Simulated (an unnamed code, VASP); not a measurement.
# Al5Ga3N8 in VASP and in the unnamed code

```
Ga Al N
1.0
    -0.00142   -0.00082   -5.06893
     3.13687    5.43442    0.00177
     3.13791   -5.43502    0.00000
Ga Al N
3 5 8
Cartesian
  1.5579 -0.9029 0.0062
  3.1349 -3.6344 0.0062
  3.1449 -1.8077 -2.5291
  3.1398 1.8128 0.0014
  4.7168 -0.9001 0.0030
  1.5782 0.9112 -2.5341
  4.6954 0.9021 -2.5342
  3.1289 3.6152 -2.5342
  1.5345 -0.8887 -3.1094
  3.1356 -3.6617 -3.1094
  3.1388 1.8122 -3.1553
  4.7420 -0.8856 -3.1649
  3.1681 -1.7942 -0.5811
  1.6028 0.9254 -0.6378
  4.6699 0.8867 -0.6275
  3.1029 3.6009 -0.6275
```

Alike in both runs: functional PBEsol; k mesh 6 × 4 × 4; no spin polarisation.

The unnamed code relaxed the structure, and its values are those at the end. VASP's run is a single point on that final structure, the one shown.

|  | VASP | unnamed code |
| --- | --- | --- |
| version | VASP 6.6.1 | unnamed code |
| potentials or method | VASP PAW PBE potentials, release 64 (Ga_d, Al, N) | scalar-relativistic, plane waves, PAW |
| plane-wave cutoff (eV) | 520 | 420 |
| occupations | gaussian, width 0.01 eV | fixed |
| valence electrons in the cell | 94 | 94 |

```tsv
	VASP	unnamed code	unnamed code less VASP
gap on the k mesh at the Fermi level (eV)	3.21	3.19	-0.017
least direct gap on the mesh (eV)	3.21	3.19	-0.017
pressure (GPa)	-0.1	0.0	+0.10
rms of the force components (eV/Å)	0.004	0.000	-0.0039
```

VASP's potentials were made for PBE, not for PBEsol.

Cost of the runs:

|  | VASP | unnamed code |
| --- | --- | --- |
| wall time | not given | 82 s |
| run on | 1 core | 4 threads |
| processor | AMD EPYC 9R45 (Zen 5) | Arm Neoverse N1 |
| launch command | `mpirun -np 1 vasp_std > vasp.out` | `dft run input.yaml --threads 4 --pin off --max-ram 10240MiB --backend cpu --events-out ev --progress --plain --runs-dir out` |

Each time is that of a single run on a host shared with other jobs, which can slow it. The unnamed code's time covers its whole relaxation, of 4 steps. The unnamed code was a development build.
